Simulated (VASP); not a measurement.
# LaF2 (P-3m1) in VASP: notebook

Runs on LaF2. Level: PBE. Tasks: relaxation of shape and atoms at fixed volume, relaxation of cell and atoms.

Everything below comes from runs of VASP 6.6.1. Logs are shortened: lines on timing, memory, paths and dates and some standing lists are left out, and cuts for length are marked.

## (1) The cell of the first run

It takes space group P-3m1 (No. 164, trigonal). The conventional cell has a = 3.690 Å, b = 3.690 Å, c = 5.869 Å, α = 90.00°, β = 90.00°, γ = 120.00°. Within 3.3 Å of La (site symmetry -3m) lie 6 F at 2.53 Å. F (site symmetry 3m) has 3 La at 2.53 Å within 3.3 Å.

## (2) Relaxation of shape and atoms at fixed volume, PBE (23.07 Å³/atom)

The input, INCAR:

```
SYSTEM = LaF2
  PREC = Accurate
  ENCUT = 600
  EDIFF = 1E-6
  ISMEAR = 0
  SIGMA = 0.05
  LREAL = .FALSE.
  LASPH = .TRUE.
  NELM = 100
  ALGO = Normal
  ISIF = 4
  LWAVE = .FALSE.
  LCHARG = .FALSE.
  GGA = PE
  IBRION = 2
  NSW = 60
  EDIFFG = -0.01
```

The input, KPOINTS:

```
regular mesh
0
G
  10 10 6
  0 0 0
```

The input, POSCAR:

```
LaF2
1.0
    3.6902485942      0.0000000000      0.0000000000
   -1.8451242971      3.1958490288      0.0000000000
    0.0000000000      0.0000000000      5.8694154465
La F
1 2
Direct
    0.0000000000      0.0000000000      0.0000000000
    0.3333333333      0.6666666667      0.2310503567
    0.6666666667      0.3333333333      0.7689496433
```

Potentials or basis: VASP PAW PBE potentials, release 64 (La, F).

The run is started by

```bash
$ cat potpaw_PBE.64/La/POTCAR potpaw_PBE.64/F/POTCAR > POTCAR
$ mpirun -np 1 vasp_std > vasp.out
```

OUTCAR:

```text
SYSTEM = LaF2
   PREC = Accurate
   ENCUT = 600
   EDIFF = 1E-6
   ISMEAR = 0
   LREAL = .FALSE.
   LASPH = .TRUE.
   NELM = 100
   ISIF = 4
   GGA = PE
   IBRION = 2
   NSW = 60
   EDIFFG = -0.01

 ion  position               nearest neighbor table
   1  0.000  0.000  0.000-   2 2.53   3 2.53   2 2.53   3 2.53   3 2.53   2 2.53
   2  0.333  0.667  0.231-   1 2.53   1 2.53   1 2.53
   3  0.667  0.333  0.769-   1 2.53   1 2.53   1 2.53

  LATTYP: Found a hexagonal cell.
 ALAT       =     3.6902485942
 C/A-ratio  =     1.5905203394

  Lattice vectors:

 A1 = (   3.6902485942,   0.0000000000,   0.0000000000)
 A2 = (  -1.8451242971,   3.1958490288,   0.0000000000)
 A3 = (   0.0000000000,   0.0000000000,   5.8694154465)

Analysis of symmetry for initial positions (statically):
=====================================================================
 Subroutine PRICEL returns:
 Original cell was already a primitive cell.

 Routine SETGRP: Setting up the symmetry group for a
 hexagonal supercell.

 Subroutine GETGRP returns: Found 12 space group operations
 (whereof 12 operations were pure point group operations)
 out of a pool of 24 trial point group operations.

The static configuration has the point symmetry D_3d.

Analysis of symmetry for dynamics (positions and initial velocities):
=====================================================================
 Subroutine PRICEL returns:
 Original cell was already a primitive cell.

 Routine SETGRP: Setting up the symmetry group for a
 hexagonal supercell.

 Subroutine GETGRP returns: Found 12 space group operations
 (whereof 12 operations were pure point group operations)
 out of a pool of 24 trial point group operations.

The dynamic configuration has the point symmetry D_3d.

 Subroutine INISYM returns: Found 12 space group operations
 (whereof 12 operations are pure point group operations),
 and found     1 'primitive' translations

----------------------------------------------------------------------------------------

                                     Primitive cell

  volume of cell :      69.2208

  direct lattice vectors                    reciprocal lattice vectors
     3.690248594  0.000000000  0.000000000     0.270984454  0.156452947  0.000000000
    -1.845124297  3.195849029  0.000000000     0.000000000  0.312905895  0.000000000
     0.000000000  0.000000000  5.869415446     0.000000000  0.000000000  0.170374718

  length of vectors
     3.690248594  3.690248594  5.869415446     0.312905895  0.312905895  0.170374718

  position of ions in fractional coordinates (direct lattice)
     0.000000000  0.000000000  0.000000000
     0.333333333  0.666666667  0.231050357
     0.666666667  0.333333333  0.768949643

  ion indices of the primitive-cell ions
   primitive index   ion index
                 1           1
                 2           2
                 3           3

----------------------------------------------------------------------------------------

 KPOINTS: regular mesh

Automatic generation of k-mesh.
 Grid dimensions read from file:
 generate k-points for:   10   10    6

 Generating k-lattice:

  Cartesian coordinates                     Fractional coordinates (reciprocal lattice)
     0.027098445  0.015645295  0.000000000     0.100000000 -0.000000000  0.000000000
     0.000000000  0.031290589  0.000000000     0.000000000  0.100000000  0.000000000
     0.000000000  0.000000000  0.028395786     0.000000000  0.000000000  0.166666667

  Length of vectors
     0.031290589  0.031290589  0.028395786

  Shift w.r.t. Gamma in fractional coordinates (k-lattice)
     0.000000000  0.000000000  0.000000000

 Subroutine IBZKPT returns following result:
 ===========================================

 Found     72 irreducible k-points:

 Following reciprocal coordinates:
            Coordinates               Weight
  0.000000  0.000000  0.000000      1.000000
  0.100000 -0.000000  0.000000      6.000000
  0.200000 -0.000000  0.000000      6.000000
  0.300000  0.000000  0.000000      6.000000
  0.400000 -0.000000  0.000000      6.000000
  0.500000  0.000000  0.000000      3.000000
[... 16 lines left out ...]
  0.000000  0.400000  0.166667      6.000000
  0.500000  0.000000  0.166667      6.000000
 [... further k-points ...]
   k-points           NKPTS =     72   k-points in BZ     NKDIM =     72   number of bands    NBANDS=     16
   number of dos      NEDOS =    301   number of ions     NIONS =      3
   total plane-waves  NPLWV =  43200
   dimension x,y,z NGX =    30 NGY =   30 NGZ =   48
   dimension x,y,z NGXF=    60 NGYF=   60 NGZF=   96
   ions per type =               1   2
   NGX,Y,Z   is equivalent  to a cutoff of  13.52, 13.52, 13.60 a.u.
   NGXF,Y,Z  is equivalent  to a cutoff of  27.03, 27.03, 27.19 a.u.
 SYSTEM =  LaF2
   PREC   = accura    normal or accurate (medium, high low for compatibility)
   ISTART =      0    job   : 0-new  1-cont  2-samecut
[... 45 lines left out ...]
   NGX = 15   NGY = 15   NGZ = 23

--------------------------------------- Ionic step        1  -------------------------------------------

 number of electron      24.9999999 magnetization

 Free energy of the ion-electron system (eV)
  ---------------------------------------------------
  ext. energy  EPLUGINS =         0.00000000
  ---------------------------------------------------
  free energy    TOTEN  =       -18.22635180 eV

  energy without entropy =      -18.21830468  energy(sigma->0) =      -18.22232824

------------------------ aborting loop because EDIFF is reached ----------------------------------------

  FORCE on cell =-STRESS in cart. coord.  units (eV):
  Direction    XX          YY          ZZ          XY          YZ          ZX
  --------------------------------------------------------------------------------------
  -------------------------------------------------------------------------------------
  Total       -0.9264454     -0.9264454     -0.7230866      0.0000000     -0.0000000     -0.0000000
  in kB      -21.4434013    -21.4434013    -16.7364816      0.0000000     -0.0000000     -0.0000000
  external PRESSURE =     -19.8744280 kB  Pullay stress =       0.0000000 kB

 VOLUME and BASIS-vectors are now :
 -----------------------------------------------------------------------------
  energy-cutoff  :      600.00
  volume of cell :       69.22
      direct lattice vectors                 reciprocal lattice vectors
     3.690248594  0.000000000  0.000000000     0.270984454  0.156452947  0.000000000
    -1.845124297  3.195849029  0.000000000     0.000000000  0.312905895  0.000000000
     0.000000000  0.000000000  5.869415446     0.000000000  0.000000000  0.170374718
[... 149 lines left out ...]
 POSITION                                       TOTAL-FORCE (eV/Angst)
 -----------------------------------------------------------------------------------
      0.00000      0.00000     -0.00000        -0.000000      0.000000     -0.000000
     -0.00000      2.11741      1.33267        -0.000000     -0.000000      0.016598
      1.83373      1.05871      4.60989         0.000000      0.000000     -0.016598
 -----------------------------------------------------------------------------------
    total drift:                               -0.000000      0.000000      0.000000

  FREE ENERGIE OF THE ION-ELECTRON SYSTEM (eV)
  ---------------------------------------------------
  free  energy   TOTEN  =       -18.2365331570 eV

  energy  without entropy=      -18.2285060767  energy(sigma->0) =      -18.23251962

--------------------------------------- Ionic step        6  -------------------------------------------

 number of electron      24.9999995 magnetization

 Free energy of the ion-electron system (eV)
  ---------------------------------------------------
  ext. energy  EPLUGINS =         0.00000000
  ---------------------------------------------------
  free energy    TOTEN  =       -18.23707172 eV

  energy without entropy =      -18.22889574  energy(sigma->0) =      -18.23298373

 E-fermi :   5.0901     XC(G=0):  -7.9949

 val. band max:        5.0846324599   @ k =   0.2000   0.2000   0.1667
 cond. band min:       5.0910657348   @ k =   0.4000   0.2000   0.0000
 fundamental gap:      0.0064332749
 Fermi energy:         5.0900747765

 k-point     1 :       0.0000    0.0000    0.0000
  band No.  band energies     occupation
      1     -28.9159      2.00000
      2     -20.6280      2.00000
      3     -20.2648      2.00000
      4     -12.0614      2.00000
      5     -11.9499      2.00000
      6     -11.9499      2.00000
[... 8 lines left out ...]
     15       6.1298      0.00000
     16       6.3564      0.00000
[... 419 lines left out ...]
 k-point    24 :       0.5000    0.0000    0.1667
  band No.  band energies     occupation
      1     -28.6496      2.00000
      2     -20.7042      2.00000
      3     -20.4474      2.00000
      4     -12.8688      2.00000
      5     -12.3347      2.00000
      6     -12.3030      2.00000
[... 8 lines left out ...]
     15       6.0472      0.00000
     16       6.2283      0.00000

 [... further k-points ...]
[... 5 lines left out ...]
  --------------------------------------------------------------------------------------
  -------------------------------------------------------------------------------------
  Total       -0.1163004     -0.1163004     -0.1340377     -0.0000000      0.0000000      0.0000000
  in kB       -2.6918750     -2.6918750     -3.1024214     -0.0000000      0.0000000      0.0000000
  external PRESSURE =      -2.8287238 kB  Pullay stress =       0.0000000 kB

 VOLUME and BASIS-vectors are now :
 -----------------------------------------------------------------------------
  energy-cutoff  :      600.00
  volume of cell :       69.22
      direct lattice vectors                 reciprocal lattice vectors
     3.650120694 -0.000000000 -0.000000000     0.273963544  0.158172926  0.000000000
    -1.825060347  3.161097248  0.000000000     0.000000000  0.316345851 -0.000000000
    -0.000000000  0.000000000  5.999176614     0.000000000 -0.000000000  0.166689542

 POSITION                                       TOTAL-FORCE (eV/Angst)
 -----------------------------------------------------------------------------------
      0.00000      0.00000     -0.00000        -0.000000      0.000000      0.000000
     -0.00000      2.10740      1.34527         0.000000     -0.000000     -0.000890
      1.82506      1.05370      4.65391        -0.000000      0.000000      0.000890
 -----------------------------------------------------------------------------------
    total drift:                                0.000000     -0.000000     -0.000000

  FREE ENERGIE OF THE ION-ELECTRON SYSTEM (eV)
  ---------------------------------------------------
  free  energy   TOTEN  =       -18.2370717184 eV

  energy  without entropy=      -18.2288957389  energy(sigma->0) =      -18.23298373

 reached required accuracy - stopping structural energy minimisation
```

Run time: 3.4 min. Hardware: 1 thread of Intel Xeon 6975P-C (Granite Rapids), shared host; peak memory 0.28 GiB.

Results:

- Free energy: -18.2371 eV
- Energy gained by relaxing: 3.6 meV/atom
- Ionic steps: 6
- Pressure after relaxing: -0.3 GPa
- Band gap on the k mesh: zero (an odd number of electrons rules out a gap without spin polarisation)

Step by step:
| step | energy change (eV) | largest force (eV/Å) | pressure (GPa) | volume (Å³) |
| --- | --- | --- | --- | --- |
| 1 | 0.0000 | 0.2118 | -1.99 | 69.22 |
| 2 | -0.0042 | 0.1540 | -1.61 | 69.22 |
| 3 | -0.0095 | 0.0291 | -0.45 | 69.22 |
| 4 | -0.0095 | 0.0235 | -0.51 | 69.22 |
| 5 | -0.0102 | 0.0166 | -0.43 | 69.22 |
| 6 | -0.0107 | 0.0009 | -0.28 | 69.22 |

Final structure:
```
La F
1.0
     3.65012    0.00000    0.00000
    -1.82506    3.16110    0.00000
     0.00000    0.00000    5.99918
La F
1 2
Direct
  0.00000 0.00000 0.00000
  0.33333 0.66667 0.22424
  0.66667 0.33333 0.77576
```

Caveat: spin-orbit coupling is left out, which moves the levels of the heavy elements; an odd number of electrons without spin polarisation forces a metal; a magnetic or distorted state may lie lower.

## (3) Relaxation of shape and atoms at fixed volume, PBE (23.72 Å³/atom)

This run uses another cell than the first one, of 23.72 Å³/atom.

The input, INCAR:

```
  PREC = Accurate
  ENCUT = 600
  EDIFF = 1E-6
  ISMEAR = 0
  SIGMA = 0.05
  LREAL = F
  LASPH = T
  NELM = 80
  ALGO = Normal
  ISIF = 4
  LWAVE = F
  LCHARG = F
  GGA = PE
  IBRION = 2
  NSW = 60
  EDIFFG = -0.01
```

The input, KPOINTS:

```
Automatic mesh
0
Gamma
  10 10 6
```

The input, POSCAR:

```
LaF2
1.0
    3.6917423291      0.0000000000      0.0000000000
   -1.8458711645      3.1971426412      0.0000000000
    0.0000000000      0.0000000000      6.0290966059
La F
1 2
Direct
    0.0000000000      0.0000000000      0.0000000000
    0.3333333333      0.6666666667      0.2246628165
    0.6666666667      0.3333333333      0.7753371835
```

Potentials or basis: VASP PAW PBE potentials, release 64 (La, F).

The run is started by

```bash
$ cat potpaw_PBE.64/La/POTCAR potpaw_PBE.64/F/POTCAR > POTCAR
$ mpirun -np 1 vasp_std > vasp.out
```

Wall time 3.6 min (1 thread of Intel Xeon 6975P-C (Granite Rapids), shared host); peak memory 0.29 GiB.

It converged, with:

```
Free energy                  : -18.2360 eV
Energy gained by relaxing    : 3.6 meV/atom
Ionic steps                  : 7
Pressure after relaxing      : -0.3 GPa
Largest force after relaxing : 0.009 eV/Å
Band gap on the k mesh       : zero (an odd number of electrons rules out a gap without spin polarisation)
```

Forces on the atoms (eV/Å):
```
La   0.000  0.000  0.000
F    0.000  0.000  0.009
F    0.000  0.000 -0.009
```

Step by step:
| step | energy change (eV) | largest force (eV/Å) | pressure (GPa) | volume (Å³) |
| --- | --- | --- | --- | --- |
| 1 | 0.0000 | 0.2085 | -1.94 | 71.16 |
| 2 | -0.0041 | 0.1515 | -1.57 | 71.16 |
| 3 | -0.0094 | 0.0284 | -0.45 | 71.16 |
| 4 | -0.0102 | 0.0215 | -0.39 | 71.16 |
| 5 | -0.0106 | 0.0137 | -0.31 | 71.16 |
| 6 | -0.0103 | 0.0041 | -0.16 | 71.16 |
| 7 | -0.0107 | 0.0087 | -0.26 | 71.16 |

Final structure:
```yaml
crystal:
  lattice:
    - [3.65276, 0.00000, 0.00000]
    - [-1.82638, 3.16338, 0.00000]
    - [0.00000, 0.00000, 6.15848]
  atoms:
    - { symbol: La, position: [0.00000, 0.00000, 0.00000] }
    - { symbol: F, position: [0.33333, 0.66667, 0.21796] }
    - { symbol: F, position: [0.66667, 0.33333, 0.78204] }
```

Levels at points of the mesh, in eV from the Fermi level:
| k point | band 8 | band 9 | band 10 | band 11 | band 12 | band 13 | band 14 | band 15 | band 16 |
| --- | --- | --- | --- | --- | --- | --- | --- | --- | --- |
| (0.00, 0.00, 0.00) | -7.56 | -7.56 | -6.84 | -6.79 | -6.79 | 0.15 | 0.65 | 1.03 | 1.26 |
| (0.50, 0.00, 0.00) | -7.43 | -7.25 | -6.81 | -6.62 | -6.44 | -0.46 | 0.93 | 0.95 | 1.13 |
| (0.00, 0.00, 0.50) | -7.55 | -7.49 | -7.03 | -6.80 | -6.80 | 0.59 | 0.65 | 1.26 | 1.26 |
| (0.50, 0.00, 0.50) | -7.44 | -7.23 | -6.74 | -6.60 | -6.48 | -0.42 | 0.93 | 0.95 | 1.13 |

Caveat: spin-orbit coupling is left out, which moves the levels of the heavy elements; an odd number of electrons without spin polarisation forces a metal; a magnetic or distorted state may lie lower.

## (4) Relaxation of cell and atoms, PBE

This run uses another cell than the first one, of 17.43 Å³/atom.

The input, INCAR:

```
SYSTEM = LaF2
PREC     = Accurate       ! precision mode
ENCUT    = 600            ! plane-wave cutoff, eV
EDIFF    = 1E-6           ! SCF threshold, eV
ISMEAR   = 0              ! smearing method
SIGMA    = 0.05           ! smearing width, eV
LREAL    = .FALSE.        ! projectors in reciprocal space
LASPH    = .TRUE.         ! aspherical terms in the spheres
NELM     = 80             ! most SCF steps
ALGO     = Normal         ! electronic algorithm
ISIF     = 3              ! what is computed and relaxed
LWAVE    = .FALSE.        ! write WAVECAR
LCHARG   = .FALSE.        ! write CHGCAR
GGA      = PE             ! functional
IBRION   = 2              ! ionic algorithm
NSW      = 80             ! ionic steps
EDIFFG   = -0.01          ! ionic threshold
```

The input, KPOINTS:

```
Automatic mesh
0
G
  12 12 6
  0 0 0
```

The input, POSCAR:

```
LaF2
1.0
    3.3450635172      0.0000000000      0.0000000000
   -1.6725317586      2.8969099832      0.0000000000
    0.0000000000      0.0000000000      5.3962817117
La F
1 2
Direct
    0.0000000000      0.0000000000      0.0000000000
    0.3333333333      0.6666666667      0.2520000000
    0.6666666667      0.3333333333      0.7480000000
```

The run is started by

```bash
$ cat potpaw_PBE.64/La/POTCAR potpaw_PBE.64/F/POTCAR > POTCAR
$ mpirun -np 1 vasp_std > vasp.out
```

Wall time 5.2 min (1 thread of Intel Xeon 6975P-C (Granite Rapids), shared host); peak memory 0.28 GiB.

Results (log left out):

| Item | Value |
| --- | --- |
| Free energy | -18.2254 eV |
| Relaxed volume | 20.50 Å³/atom |
| Relaxed cell | a = 3.639 Å, b = 3.639 Å, c = 5.363 Å, α = 90.00°, β = 90.00°, γ = 120.00° |
| Space group after relaxing (to 0.1 Å) | P-3m1 (No. 164) |
| Energy gained by relaxing | 163.5 meV/atom |
| Ionic steps | 10 |
| Pressure after relaxing | 0.0 GPa |
| Largest force after relaxing | 0.003 eV/Å |
| Band gap on the k mesh | zero (an odd number of electrons rules out a gap without spin polarisation) |

Forces on the atoms (eV/Å):
```
La   0.000  0.000  0.000
F    0.000  0.000 -0.003
F    0.000  0.000  0.003
```

Step by step:
| step | energy change (eV) | largest force (eV/Å) | pressure (GPa) | volume (Å³) |
| --- | --- | --- | --- | --- |
| 1 | 0.0000 | 1.5249 | 17.05 | 52.29 |
| 2 | -0.2314 | 1.2034 | -6.80 | 67.60 |
| 3 | -0.4399 | 0.3462 | 0.06 | 60.42 |
| 4 | -0.4399 | 0.3182 | 0.32 | 60.25 |
| 5 | -0.4670 | 0.2116 | 0.19 | 60.70 |
| 6 | -0.4896 | 0.0127 | -0.24 | 61.79 |
| 7 | -0.4903 | 0.0151 | -0.14 | 61.64 |
| 8 | -0.4903 | 0.0202 | -0.12 | 61.61 |
| 9 | -0.4903 | 0.0104 | 0.11 | 61.43 |
| 10 | -0.4904 | 0.0033 | 0.01 | 61.51 |

Final structure:
```yaml
crystal:
  lattice:
    - [3.63924, 0.00000, 0.00000]
    - [-1.81962, 3.15167, 0.00000]
    - [0.00000, 0.00000, 5.36292]
  atoms:
    - { symbol: La, position: [0.00000, 0.00000, 0.00000] }
    - { symbol: F, position: [0.33333, 0.66667, 0.25201] }
    - { symbol: F, position: [0.66667, 0.33333, 0.74799] }
```

Levels at points of the mesh, in eV from the Fermi level:
| k point | band 8 | band 9 | band 10 | band 11 | band 12 | band 13 | band 14 | band 15 | band 16 |
| --- | --- | --- | --- | --- | --- | --- | --- | --- | --- |
| (0.00, 0.00, 0.00) | -7.49 | -7.49 | -6.69 | -6.69 | -6.61 | 0.18 | 0.69 | 1.09 | 1.31 |
| (0.50, 0.00, 0.00) | -7.30 | -7.20 | -6.84 | -6.59 | -6.27 | -0.48 | 0.98 | 1.00 | 1.19 |
| (0.00, 0.00, 0.50) | -7.45 | -7.30 | -7.12 | -6.75 | -6.75 | 0.69 | 0.70 | 1.32 | 1.32 |
| (0.50, 0.00, 0.50) | -7.41 | -7.09 | -6.63 | -6.48 | -6.41 | -0.35 | 0.98 | 1.00 | 1.18 |

Caveat: the volume moved by over 15 % at a fixed basis, so the end points are rough; spin-orbit coupling is left out, which moves the levels of the heavy elements; an odd number of electrons without spin polarisation forces a metal; a magnetic or distorted state may lie lower.

## (5) Overview

```csv
task,cell,k mesh,gap on the mesh (eV),pressure (GPa),relaxed volume (Å³/atom)
relaxation of shape and atoms at fixed volume,"relaxed from a = 3.690, b = 3.690, c = 5.869 Å, angles 90.0, 90.0, 120.0°, 3 atoms, atomic positions A",10 × 10 × 6,none,-0.3,23.07
relaxation of shape and atoms at fixed volume,"relaxed from a = 3.692, b = 3.692, c = 6.029 Å, angles 90.0, 90.0, 120.0°, 3 atoms, atomic positions B",10 × 10 × 6,none,-0.3,23.72
relaxation of cell and atoms,"relaxed from a = 3.345, b = 3.345, c = 5.396 Å, angles 90.0, 90.0, 120.0°, 3 atoms, atomic positions C",12 × 12 × 6,none,0.0,20.50
```

Alike in all rows: level PBE; potentials or basis VASP PAW PBE potentials, release 64 (La, F); no spin polarisation; cutoff (eV) 600; smearing gaussian 0.05 eV.

Caveats: spin-orbit coupling is left out, which moves the levels of the heavy elements; an odd number of electrons without spin polarisation forces a metal; a magnetic or distorted state may lie lower; the volume moved by over 15 % at a fixed basis, so the end points are rough (at least some runs).

Total energies depend on the potentials used, so only differences within one code and one set of settings carry meaning.
